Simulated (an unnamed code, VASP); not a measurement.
**AgCl: VASP beside the unnamed code**

```
Ag Cl
1.0
     0.00000    3.01087    3.01087
     3.01087    0.00000    3.01087
     3.01087    3.01087    0.00000
Ag Cl
1 1
Direct
  0.00000 0.00000 0.00000
  0.75000 0.75000 0.75000
```

Alike in both runs: task single point; functional PBE; k mesh 6 × 6 × 6; occupations gaussian, width 0.1 eV; no spin polarisation.

```csv
,VASP,unnamed code
version,VASP 6.6.1,unnamed code
potentials or method,"VASP PAW PBE potentials, release 64 (Ag, Cl)","scalar-relativistic, plane waves, PAW"
plane-wave cutoff (eV),500,420
valence electrons in the cell,18,26
```

```csv
,VASP,unnamed code,unnamed code less VASP
gap on the k mesh at the Fermi level (eV),1.27,1.27,+0.001
least direct gap on the mesh (eV),1.27,1.27,+0.001
pressure (GPa),0.5,0.6,+0.10
```

VASP's potentials hold 18 valence electrons a cell and the unnamed code's 26, so a difference there can come from the potentials and not from the codes.

Run times:

|  | VASP | unnamed code |
| --- | --- | --- |
| wall time | not given | 2.4 s |
| run on | 1 core | 1 thread |
| processor | Intel Xeon Platinum 8375C (Ice Lake) | Arm Neoverse N1 |
| launch command | `mpirun -np 1 vasp_std > vasp.out` | `dft run input.yaml --threads 1 --pin off --max-ram 2560MiB --backend cpu --events-out ev --progress --plain --runs-dir out` |

Each time is that of a single run on a shared host, so it is rough. A run may also have computed things that aren't shown. The unnamed code was a development build.
